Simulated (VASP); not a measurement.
# CoSi (NiAs type) (P6_3/mmc) in VASP: notebook

CoSi (NiAs type) is run at these levels: PBE; tasks: single point.

All numbers are computed with VASP 6.6.1; they aren't measurements. Logs are shortened: lines on timing, memory, paths and dates and some standing lists are left out, and cuts for length are marked.

## Step 1: The cell of the first run

The structure is hexagonal, space group P6_3/mmc (No. 194). Conventional cell: a = 3.212 Å, b = 3.212 Å, c = 4.896 Å, α = 90.00°, β = 90.00°, γ = 120.00°. Co (site symmetry -3m) has 6 Si at 2.22 Å and 2 Co at 2.45 Å within 2.9 Å. Si (site symmetry -6m2) has 6 Co at 2.22 Å within 2.9 Å.

## Step 2: Single point, PBE

INCAR reads:

```
SYSTEM = CoSi
ALGO = Normal
EDIFF = 1E-6
ENCUT = 520
GGA = PE
ISIF = 2
ISMEAR = -1
LASPH = .TRUE.
LCHARG = .FALSE.
LREAL = .FALSE.
LWAVE = .FALSE.
NBANDS = 21
NELM = 60
PREC = Accurate
SIGMA = 0.08
```

KPOINTS reads:

```
k-points
0
G
  12 12 7
  0 0 0
```

POSCAR reads:

```
CoSi
1.0
    3.2121099540      0.0000000000      0.0000000000
   -1.6060549770      2.7817688199      0.0000000000
    0.0000000000      0.0000000000      4.8962257493
Co Si
2 2
Direct
    0.0000000000      0.0000000000      0.0000000000
    0.0000000000      0.0000000000      0.5000000000
    0.3333333333      0.6666666667      0.2500000000
    0.6666666667      0.3333333333      0.7500000000
```

Potentials or basis: VASP PAW PBE potentials, release 64 (Co, Si).

On the command line:

```
> cat potpaw_PBE.64/Co/POTCAR potpaw_PBE.64/Si/POTCAR > POTCAR
> mpirun -np 1 vasp_std > vasp.out
```

OUTCAR:

```text
SYSTEM = CoSi
   EDIFF = 1E-6
   ENCUT = 520
   GGA = PE
   ISIF = 2
   ISMEAR = -1
   LASPH = .TRUE.
   LREAL = .FALSE.
   NELM = 60
   PREC = Accurate

 ion  position               nearest neighbor table
   1  0.000  0.000  0.000-   3 2.22   4 2.22   3 2.22   4 2.22   4 2.22   3 2.22   2 2.45   2 2.45

   2  0.000  0.000  0.500-   3 2.22   4 2.22   3 2.22   4 2.22   4 2.22   3 2.22   1 2.45   1 2.45

   3  0.333  0.667  0.250-   1 2.22   2 2.22   1 2.22   2 2.22   1 2.22   2 2.22   4 3.07   4 3.07
                             4 3.07   4 3.07   4 3.07   4 3.07
   4  0.667  0.333  0.750-   1 2.22   2 2.22   1 2.22   2 2.22   1 2.22   2 2.22   3 3.07   3 3.07
                             3 3.07   3 3.07   3 3.07   3 3.07

  LATTYP: Found a hexagonal cell.
 ALAT       =     3.2121099540
 C/A-ratio  =     1.5243020380

  Lattice vectors:

 A1 = (   3.2121099540,   0.0000000000,   0.0000000000)
 A2 = (  -1.6060549770,   2.7817688199,   0.0000000000)
 A3 = (   0.0000000000,   0.0000000000,   4.8962257493)

Analysis of symmetry for initial positions (statically):
=====================================================================
 Subroutine PRICEL returns:
 Original cell was already a primitive cell.

 Routine SETGRP: Setting up the symmetry group for a
 hexagonal supercell.

 Subroutine GETGRP returns: Found 24 space group operations
 (whereof 12 operations were pure point group operations)
 out of a pool of 24 trial point group operations.

The static configuration has the point symmetry D_3d.
 The point group associated with its full space group is D_6h.

Analysis of symmetry for dynamics (positions and initial velocities):
=====================================================================
 Subroutine PRICEL returns:
 Original cell was already a primitive cell.

 Routine SETGRP: Setting up the symmetry group for a
 hexagonal supercell.

 Subroutine GETGRP returns: Found 24 space group operations
 (whereof 12 operations were pure point group operations)
 out of a pool of 24 trial point group operations.

The dynamic configuration has the point symmetry D_3d.
 The point group associated with its full space group is D_6h.

 Subroutine INISYM returns: Found 24 space group operations
 (whereof 12 operations are pure point group operations),
 and found     1 'primitive' translations

----------------------------------------------------------------------------------------

                                     Primitive cell

  volume of cell :      43.7495

  direct lattice vectors                    reciprocal lattice vectors
     3.212109954  0.000000000  0.000000000     0.311321846  0.179741752  0.000000000
    -1.606054977  2.781768820  0.000000000     0.000000000  0.359483503  0.000000000
     0.000000000  0.000000000  4.896225749     0.000000000  0.000000000  0.204238949

  length of vectors
     3.212109954  3.212109954  4.896225749     0.359483503  0.359483503  0.204238949

  position of ions in fractional coordinates (direct lattice)
     0.000000000  0.000000000  0.000000000
     0.000000000  0.000000000  0.500000000
     0.333333333  0.666666667  0.250000000
     0.666666667  0.333333333  0.750000000

  ion indices of the primitive-cell ions
   primitive index   ion index
                 1           1
                 2           2
                 3           3
                 4           4

----------------------------------------------------------------------------------------

 KPOINTS: k-points

Automatic generation of k-mesh.
 Grid dimensions read from file:
 generate k-points for:   12   12    7

 Generating k-lattice:

  Cartesian coordinates                     Fractional coordinates (reciprocal lattice)
     0.025943487  0.014978479  0.000000000     0.083333333  0.000000000  0.000000000
     0.000000000  0.029956959  0.000000000     0.000000000  0.083333333  0.000000000
     0.000000000  0.000000000  0.029176993     0.000000000  0.000000000  0.142857143

  Length of vectors
     0.029956959  0.029956959  0.029176993

  Shift w.r.t. Gamma in fractional coordinates (k-lattice)
     0.000000000  0.000000000  0.000000000

 Subroutine IBZKPT returns following result:
 ===========================================

 Found     76 irreducible k-points:

 Following reciprocal coordinates:
            Coordinates               Weight
  0.000000  0.000000  0.000000      1.000000
  0.083333 -0.000000  0.000000      6.000000
  0.166667 -0.000000  0.000000      6.000000
  0.250000 -0.000000  0.000000      6.000000
  0.333333  0.000000  0.000000      6.000000
  0.416667  0.000000  0.000000      6.000000
[... 16 lines left out ...]
  0.250000 -0.000000  0.142857     12.000000
  0.333333  0.000000  0.142857     12.000000
 [... further k-points ...]
   k-points           NKPTS =     76   k-points in BZ     NKDIM =     76   number of bands    NBANDS=     21
   number of dos      NEDOS =    301   number of ions     NIONS =      4
   total plane-waves  NPLWV =  20736
   dimension x,y,z NGX =    24 NGY =   24 NGZ =   36
   dimension x,y,z NGXF=    48 NGYF=   48 NGZF=   72
   ions per type =               2   2
   NGX,Y,Z   is equivalent  to a cutoff of  12.42, 12.42, 12.22 a.u.
   NGXF,Y,Z  is equivalent  to a cutoff of  24.84, 24.84, 24.45 a.u.
 SYSTEM =  CoSi
   PREC   = accura    normal or accurate (medium, high low for compatibility)
   ISTART =      0    job   : 0-new  1-cont  2-samecut
   ICHARG =      2    charge: 1-file 2-atom 10-const
   ISPIN  =      1    spin polarized calculation?
   LNONCOLLINEAR =      F non collinear calculations
   LSORBIT =      F    spin-orbit coupling
   LASPH  =      T    aspherical Exc in radial PAW
   ENCUT  =  520.0 eV  38.22 Ry    6.18 a.u.   5.97  5.97  9.10*2*pi/ulx,y,z
   NELM   =     60;   NELMIN=  2; NELMDL= -5     # of ELM steps
   EDIFF  = 0.1E-05   stopping-criterion for ELM
   LREAL  =      F    real-space projection
   EDIFFG = 0.1E-04   stopping-criterion for IOM
   NSW    =      0    number of steps for IOM
   IBRION =     -1    ionic relax: 0-MD 1-quasi-New 2-CG
   NFREE  =      0    steps in history (QN), initial steepest desc. (CG)
   ISIF   =      2    stress and relaxation
   ISYM   =      2    0-nonsym 1-usesym 2-fastsym
   POTIM  = 0.5000    time-step for ionic-motion
   TEBEG  =    0.0;   TEEND  =   0.0 temperature during run
   PSTRESS=    0.0 pullay stress
   NELECT =      26.0000    total number of electrons
   NUPDOWN=      -1.0000    fix difference up-down
   EMIN   =  10.00;   EMAX   =-10.00  energy-range for DOS
   EFERMI =   0.00;   METHOD = LEGACY
   ISMEAR =    -1;   SIGMA  =   0.08  broadening in eV -4-tet -1-fermi 0-gaus
   EFERMI_NEDOS =   21; number of points for ismear=-14 and -15
   IALGO  =     38    algorithm
   IMIX   =      4    mixing-type and parameters
     AMIX     =   0.40;   BMIX     =  1.00
     AMIX_MAG =   1.60;   BMIX_MAG =  1.00
  volume/ion in A,a.u.               =      10.94        73.81
  Fermi-wavevector in a.u.,A,eV,Ry     =   1.376390  2.601001 25.775567  1.894451
  Thomas-Fermi vector in A             =   2.501639
   LORBIT       =      0    0 simple, 1 ext, 2 COOP (PROOUT), +10 PAW based schemes
   GGA     = PE    functional components
   LHFCALC =     F    Hartree Fock is set to
   AEXX    =    0.0000 exact exchange contribution
   IVDW    =     0    specifies the selected vdW correction
   LEPSILON=     F    determine dielectric tensor
   LRPA    =     F    only Hartree local field effects (RPA)
 non-spin polarized calculation
  energy-cutoff  :      520.00
  volume of cell :       43.75
 maximum number of plane-waves:      1200
 NGX is ok and might be reduce to    24
   NGX = 11   NGY = 11   NGZ = 19

 number of electron      26.0000002 magnetization

 Free energy of the ion-electron system (eV)
  ---------------------------------------------------
  ext. energy  EPLUGINS =         0.00000000
  ---------------------------------------------------
  free energy    TOTEN  =       -25.93143283 eV

  energy without entropy =      -25.89366752  energy(sigma->0) =      -25.91255017

 E-fermi :  11.6791     XC(G=0): -12.7330

 val. band max:       11.6702584724   @ k =   0.3333   0.1667   0.1429
 cond. band min:      11.6946677418   @ k =   0.3333   0.1667   0.0000
 fundamental gap:      0.0244092694
 Fermi energy:        11.6791483603

 k-point     1 :       0.0000    0.0000    0.0000
  band No.  band energies     occupation
      1      -1.3527      2.00000
      2       4.0970      2.00000
      3       4.6756      2.00000
      4       7.8979      2.00000
      5       7.8979      2.00000
      6       8.0582      2.00000
[... 13 lines left out ...]
     20      20.5191      0.00000
     21      20.5191      0.00000

 k-point     2 :       0.0833   -0.0000    0.0000
  band No.  band energies     occupation
      1      -1.2180      2.00000
      2       4.1303      2.00000
      3       4.8113      2.00000
      4       7.8648      2.00000
      5       7.9193      2.00000
      6       8.0520      2.00000
[... 13 lines left out ...]
     20      20.8133      0.00000
     21      20.9869      0.00000

 k-point     3 :       0.1667   -0.0000    0.0000
  band No.  band energies     occupation
      1      -0.8175      2.00000
      2       4.2187      2.00000
      3       5.2106      2.00000
      4       7.6933      2.00000
      5       7.9579      2.00000
      6       8.0202      2.00000
[... 13 lines left out ...]
     20      21.5818      0.00000
     21      22.0503      0.00000
[... 457 lines left out ...]
 k-point    23 :       0.2500   -0.0000    0.1429
  band No.  band energies     occupation
      1      -0.0412      2.00000
      2       3.6828      2.00000
      3       6.3187      2.00000
      4       7.3543      2.00000
      5       8.0309      2.00000
      6       8.0530      2.00000
[... 13 lines left out ...]
     20      20.2137      0.00000
     21      21.5362      0.00000

 k-point    24 :       0.3333    0.0000    0.1429
  band No.  band energies     occupation
      1       0.8388      2.00000
      2       4.0135      2.00000
      3       6.1503      2.00000
      4       6.9522      2.00000
      5       7.9850      2.00000
      6       8.0433      2.00000
[... 13 lines left out ...]
     20      19.8882      0.00000
     21      21.1324      0.00000

 [... further k-points ...]

------------------------ aborting loop because EDIFF is reached ----------------------------------------

  FORCE on cell =-STRESS in cart. coord.  units (eV):
  Direction    XX          YY          ZZ          XY          YZ          ZX
  --------------------------------------------------------------------------------------
  -------------------------------------------------------------------------------------
  Total        8.1230941      8.1230941      8.1880411      0.0000000     -0.0000000      0.0000000
  in kB      297.4809733    297.4809733    299.8594409      0.0000000     -0.0000000      0.0000000
  external PRESSURE =     298.2737958 kB  Pullay stress =       0.0000000 kB

 VOLUME and BASIS-vectors are now :
 -----------------------------------------------------------------------------
  energy-cutoff  :      520.00
  volume of cell :       43.75
      direct lattice vectors                 reciprocal lattice vectors
     3.212109954  0.000000000  0.000000000     0.311321846  0.179741752  0.000000000
    -1.606054977  2.781768820  0.000000000     0.000000000  0.359483503  0.000000000
     0.000000000  0.000000000  4.896225749     0.000000000  0.000000000  0.204238949

 POSITION                                       TOTAL-FORCE (eV/Angst)
 -----------------------------------------------------------------------------------
      0.00000      0.00000      0.00000        -0.000000      0.000000      0.000000
      0.00000      0.00000      2.44811        -0.000000      0.000000      0.000000
     -0.00000      1.85451      1.22406         0.000000     -0.000000      0.000000
      1.60605      0.92726      3.67217        -0.000000      0.000000     -0.000000
 -----------------------------------------------------------------------------------
    total drift:                               -0.000000      0.000000      0.000000

  FREE ENERGIE OF THE ION-ELECTRON SYSTEM (eV)
  ---------------------------------------------------
  free  energy   TOTEN  =       -25.9314328263 eV

  energy  without entropy=      -25.8936675225  energy(sigma->0) =      -25.91255017
```

Wall time 18 s (1 thread of Intel Xeon 6975P-C (Granite Rapids), shared host); peak memory 0.19 GiB.

Results:

| Property | Result |
| --- | --- |
| Free energy | -25.9314 eV |
| Pressure | 29.8 GPa |
| Band gap on the k mesh | zero (bands 13 and 14 overlap by 3.07 eV) |

Stress tensor (GPa, compression positive):
```
29.75  0.00  0.00
 0.00 29.75  0.00
 0.00  0.00 29.99
```

Levels at points of the mesh, in eV from the Fermi level:
| k point | band 11 | band 12 | band 13 | band 14 | band 15 | band 16 |
| --- | --- | --- | --- | --- | --- | --- |
| (0.00, 0.00, 0.00) | -0.77 | -0.77 | 1.27 | 4.16 | 4.16 | 6.50 |
| (0.50, 0.00, 0.00) | -1.24 | -1.03 | -0.73 | -0.53 | -0.20 | 3.30 |

Caveat: the cell stands under pressure; the run has no spin polarisation.

## Step 3: Single point, PBE (10.94 Å³/atom)

INCAR reads:

```
SYSTEM = CoSi
ALGO     = Normal         ! electronic algorithm
EDIFF    = 1E-6           ! SCF threshold, eV
ENCUT    = 520            ! plane-wave cutoff, eV
GGA      = PE             ! functional
ISIF     = 2              ! what is computed and relaxed
ISMEAR   = -1             ! smearing method
LASPH    = .TRUE.         ! aspherical terms in the spheres
LCHARG   = .FALSE.        ! write CHGCAR
LREAL    = .FALSE.        ! projectors in reciprocal space
LWAVE    = .FALSE.        ! write WAVECAR
NBANDS   = 21             ! bands
NELM     = 100            ! most SCF steps
PREC     = Accurate       ! precision mode
SIGMA    = 0.08           ! smearing width, eV
```

KPOINTS is that of step 2.

Changes to POSCAR since step 2:

```diff
@@ -4,3 +4,3 @@
    -1.6060549770      2.7817688199      0.0000000000
-    0.0000000000      0.0000000000      4.8962257493
+    0.0000000000      0.0000000000      4.8962257494
 Co Si
```

Potentials or basis: VASP PAW PBE potentials, release 64 (Co, Si).

On the command line:

```
> cat potpaw_PBE.64/Co/POTCAR potpaw_PBE.64/Si/POTCAR > POTCAR
> mpirun -np 1 vasp_std > vasp.out
```

It took 18 s on 1 thread of Intel Xeon 6975P-C (Granite Rapids), shared host; peak memory 0.19 GiB.

Results (log left out):

```
Free energy            : -25.9314 eV
Pressure               : 29.8 GPa
Band gap on the k mesh : zero (bands 13 and 14 overlap by 3.07 eV)
```

Stress tensor (GPa, compression positive):
```
29.75  0.00  0.00
 0.00 29.75  0.00
 0.00  0.00 29.99
```

Levels at points of the mesh, in eV from the Fermi level:
```
           k point  band 10  band 11  band 12  band 13  band 14  band 15  band 16  band 17
(0.00, 0.00, 0.00)    -2.22    -0.77    -0.77     1.27     4.16     4.16     6.50     6.96
(0.50, 0.00, 0.00)    -1.28    -1.24    -1.03    -0.73    -0.53    -0.20     3.30     3.40
```

Caveat: the cell stands under pressure; the run has no spin polarisation. Spin polarisation is off, so any magnetic state and its effect on volume and gap are missing.

## Step 4: Single point, PBE

This run uses another cell than the first one, of 11.68 Å³/atom.

Changes to INCAR since step 3:

```diff
@@ -2,3 +2,3 @@
 ALGO     = Normal         ! electronic algorithm
-EDIFF    = 1E-6           ! SCF threshold, eV
+EDIFF    = 1E-7           ! SCF threshold, eV
 ENCUT    = 520            ! plane-wave cutoff, eV
@@ -12,3 +12,3 @@
 NBANDS   = 21             ! bands
-NELM     = 100            ! most SCF steps
+NELM     = 60             ! most SCF steps
 PREC     = Accurate       ! precision mode
```

KPOINTS is that of step 3.

POSCAR reads:

```
CoSi
1.0
    3.2986983995      0.0000000000      0.0000000000
   -1.6493491998      2.8567566134      0.0000000000
    0.0000000000      0.0000000000      4.9590924181
Co Si
2 2
Direct
    0.0000000000      0.0000000000      0.0000000000
    0.0000000000      0.0000000000      0.5000000000
    0.3333333333      0.6666666667      0.2500000000
    0.6666666667      0.3333333333      0.7500000000
```

On the command line:

```
> cat potpaw_PBE.64/Co/POTCAR potpaw_PBE.64/Si/POTCAR > POTCAR
> mpirun -np 1 vasp_std > vasp.out
```

Run time: 34 s. Hardware: 1 thread of Intel Xeon 6975P-C (Granite Rapids), shared host; peak memory 0.22 GiB.

It converged, with:

```yaml
Free_energy: -26.3162 eV
Pressure: 12.4 GPa
Band_gap_on_the_k_mesh: zero (bands 13 and 14 overlap by 2.89 eV)
```

Stress tensor (GPa, compression positive):
```
12.35  0.00  0.00
 0.00 12.35  0.00
 0.00  0.00 12.63
```

Levels at points of the mesh, in eV from the Fermi level:
| k point | band 11 | band 12 | band 13 | band 14 | band 15 | band 16 |
| --- | --- | --- | --- | --- | --- | --- |
| (0.00, 0.00, 0.00) | -0.63 | -0.63 | 1.27 | 3.82 | 3.82 | 6.24 |
| (0.50, 0.00, 0.00) | -1.03 | -0.97 | -0.61 | -0.47 | -0.27 | 3.06 |

Caveat: the cell stands under pressure; the run has no spin polarisation. Spin polarisation is off, so any magnetic state and its effect on volume and gap are missing.

## Step 5: Single point, PBE (11.68 Å³/atom)

This run uses another cell than the first one, of 11.68 Å³/atom.

INCAR reads:

```
ALGO = Normal
EDIFF = 1E-7
ENCUT = 520
GGA = PE
ISIF = 2
ISMEAR = -1
LASPH = T
LCHARG = F
LREAL = F
LWAVE = F
NBANDS = 21
NELM = 80
PREC = Accurate
SIGMA = 0.08
```

KPOINTS reads:

```
k-points
0
Gamma
  12 12 7
```

Changes to POSCAR since step 4:

```diff
@@ -4,3 +4,3 @@
    -1.6493491998      2.8567566134      0.0000000000
-    0.0000000000      0.0000000000      4.9590924181
+    0.0000000000      0.0000000000      4.9590924182
 Co Si
```

On the command line:

```
> cat potpaw_PBE.64/Co/POTCAR potpaw_PBE.64/Si/POTCAR > POTCAR
> mpirun -np 1 vasp_std > vasp.out
```

Run time: 35 s. Hardware: 1 thread of Intel Xeon 6975P-C (Granite Rapids), shared host; peak memory 0.21 GiB.

It converged, with:

| Quantity | Value |
| --- | --- |
| Free energy | -26.3162 eV |
| Pressure | 12.4 GPa |
| Band gap on the k mesh | zero (bands 13 and 14 overlap by 2.89 eV) |

Stress tensor (GPa, compression positive):
```
12.35  0.00  0.00
 0.00 12.35  0.00
 0.00  0.00 12.63
```

Levels at points of the mesh, in eV from the Fermi level:
```
           k point  band 10  band 11  band 12  band 13  band 14  band 15  band 16  band 17
(0.00, 0.00, 0.00)    -1.96    -0.63    -0.63     1.27     3.82     3.82     6.24     6.59
(0.50, 0.00, 0.00)    -1.13    -1.03    -0.97    -0.61    -0.47    -0.27     3.06     3.17
```

Caveat: the cell stands under pressure; the run has no spin polarisation. Spin polarisation is off, so any magnetic state and its effect on volume and gap are missing.
